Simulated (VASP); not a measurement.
# BP: single point with PBE

Crystal: BP.

```
CELL_PARAMETERS angstrom
0.00000 4.53800 4.53800
4.53800 0.00000 4.53800
2.26900 2.26900 0.00000
ATOMIC_POSITIONS crystal
B 0.99507 0.00765 0.98696
B 0.99556 0.50750 0.00334
B 0.49715 0.00865 0.01068
B 0.50682 0.49156 0.97450
P 0.13034 0.12846 0.24393
P 0.12169 0.63208 0.26366
P 0.62427 0.11963 0.26278
P 0.62558 0.61447 0.23819
```

```
Program             : VASP 6.6.1
Task                : single point
Functional          : PBE
Potentials or basis : VASP PAW PBE potentials, release 64 (B, P)
Cutoff              : 420 eV
k mesh              : 3 × 3 × 3
Occupations         : gaussian, width 0.01 eV
Spin                : no spin polarisation
```

```
Pressure               : 2.0 GPa
Largest force          : 1.680 eV/Å
Band gap on the k mesh : 1.05 eV
```

Forces on the atoms (eV/Å):
```
B    0.123  1.053  0.331
B   -0.024  0.679  0.049
B   -1.414  0.241 -0.875
B    1.023 -0.028 -0.437
P    0.284 -1.008 -0.540
P   -1.043 -0.480  0.075
P    0.375 -0.017  0.551
P    0.676 -0.439  0.846
```

Stress tensor (GPa, compression positive):
```
 2.57  2.82 -1.20
 2.82  2.98  0.17
-1.20  0.17  0.37
```

Levels at points of the mesh, in eV from the valence-band top:
```
           k point  band 12  band 13  band 14  band 15  band 16  band 17  band 18  band 19  band 20  band 21
(0.00, 0.00, 0.00)    -2.03    -1.87    -0.53    -0.30     0.00     1.05     1.33     2.88     3.13     3.18
```

Wall time 87 s on 1 thread of AMD EPYC 7571, on a shared host, peak memory 0.18 GiB.

Caveat: the k points lie up to 0.65 Å⁻¹ apart; an odd mesh through Γ misses points on the zone boundary, where band edges can lie; forces of over 1 eV/Å act on the atoms, so gaps and moduli don't describe the material at rest. As with any semilocal functional, this PBE gap is likely too small.
